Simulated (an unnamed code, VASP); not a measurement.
**Two plane-wave programs on CsCl**

INCAR

```
PREC     = Accurate       # precision mode
ENCUT    = 500            # plane-wave cutoff, eV
EDIFF    = 1E-6           # SCF threshold, eV
ISMEAR   = 0              # smearing method
SIGMA    = 0.02           # smearing width, eV
LREAL    = F              # projectors in reciprocal space
LASPH    = T              # aspherical terms in the spheres
NELM     = 120            # most SCF steps
ALGO     = Normal         # electronic algorithm
ISIF     = 2              # what is computed and relaxed
LWAVE    = F              # write WAVECAR
LCHARG   = F              # write CHGCAR
GGA      = PE             # functional
NBANDS   = 15             # bands
GGA_COMPAT= F
```

KPOINTS

```
Automatic mesh
0
Gamma
  6 6 6
```

File POSCAR:

```
CsCl
1.0
    0.0000000000      3.6598419000      3.6598419000
    3.6598419000      0.0000000000      3.6598419000
    3.6598419000      3.6598419000      0.0000000000
Cs Cl
1 1
Direct
    0.0000000000      0.0000000000      0.0000000000
    0.5000000000      0.5000000000      0.5000000000
```

Input for the unnamed code:

```yaml
crystal:
  lattice:
    - [0.0, 3.6598419, 3.6598419]
    - [3.6598419, 0.0, 3.6598419]
    - [3.6598419, 3.6598419, 0.0]
  atoms:
    - { symbol: Cs, position: [0.0, 0.0, 0.0] }
    - { symbol: Cl, position: [0.5, 0.5, 0.5] }
basis:
  ecutwfc: 420
kpoints:
  mp_grid: { grid: [6, 6, 6] }
hamiltonian:
  xc: pbe
scf:
  occupations: { method: gaussian, width: 0.02 }
output:
  forces: true
  stress: true
  eigenvalues: true
  populations: true
```

Alike in both runs: task single point; functional PBE; k mesh 6 × 6 × 6; occupations gaussian, width 0.02 eV; no spin polarisation.

|  | VASP | unnamed code |
| --- | --- | --- |
| version | VASP 6.6.1 | unnamed code |
| potentials or method | VASP PAW PBE potentials, release 64 (Cs_sv, Cl), cutoff 500 eV | scalar-relativistic, plane waves, PAW |
| valence electrons in the cell | 16 | 16 |

```csv
,VASP,unnamed code,unnamed code less VASP
gap on the k mesh at the Fermi level (eV),4.55,4.55,+0.008
least direct gap on the mesh (eV),4.55,4.55,+0.008
pressure (GPa),-1.0,-1.0,+0.01
```

The functional is the same, so the differences come from potentials, cutoffs and numerics.

Spin-orbit coupling is off throughout.

Cost of the runs:

|  | unnamed code | VASP |
| --- | --- | --- |
| wall time | 0.87 s | not given |
| run on | 1 thread | 1 core |
| processor | not recorded | Intel Xeon 8259CL |
| launch command | `dft run input.yaml --threads 1 --pin off --max-ram 1331MiB --backend cpu --events-out ev --progress --plain --runs-dir out` | `mpirun -np 1 vasp_std > vasp.out` |

Each run was timed once on a host shared with other jobs, which can slow it. A time includes anything else that the run computed. The unnamed code was a development build. These times show the scale of the cost.
